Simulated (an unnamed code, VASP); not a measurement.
# One calculation of W3Br, two programs

```
CELL_PARAMETERS angstrom
3.09508 0.00000 0.00000
0.00000 3.09508 0.00000
0.00000 0.00000 7.17430
ATOMIC_POSITIONS crystal
W 0.50000 0.50000 0.00000
W 0.00000 0.00000 0.77504
W 0.00000 0.00000 0.22496
Br 0.50000 0.50000 0.50000
```

Alike in both runs: functional PBE; k mesh 12 × 12 × 6; occupations gaussian, width 0.1 eV; no spin polarisation.

The unnamed code relaxed the structure, and its values are those at the end. VASP's run is a single point on that final structure, the one shown.

|  | VASP | unnamed code |
| --- | --- | --- |
| version | VASP 6.6.1 | unnamed code |
| potentials or method | VASP PAW PBE potentials, release 64 (W_sv, Br) | scalar-relativistic, plane waves, PAW |
| plane-wave cutoff (eV) | 520 | 420 |
| valence electrons in the cell | 49 | 49 |

The unnamed code gave:

- gap on the k mesh at the Fermi level (eV): none
- pressure (GPa): 0.0
- rms of the force components (eV/Å): 0.000

Q: Estimate VASP's values.

A: gap on the k mesh at the Fermi level (eV): none; pressure (GPa): 0.4; rms of the force components (eV/Å): 0.010.

A gap of «none» marks a metal or a gap that the smearing closes.

Neither program's run includes spin-orbit coupling.

Cost of the runs:

|  | unnamed code | VASP |
| --- | --- | --- |
| wall time | 125 s | not given |
| run on | 1 thread | 1 core |
| processor | Intel Xeon at 2.5 GHz (Skylake/Cascade Lake) | Intel Xeon 6975P-C (Granite Rapids) |
| launch command | `dft run input.yaml --threads 1 --pin off --max-ram 2560MiB --backend cpu --events-out ev --progress --plain --runs-dir out` | `mpirun -np 1 vasp_std > vasp.out` |

Each run was timed once on a host shared with other jobs, which can slow it. The unnamed code's time covers its whole relaxation, of 5 steps. The unnamed code was a development build. These times show the scale of the cost.
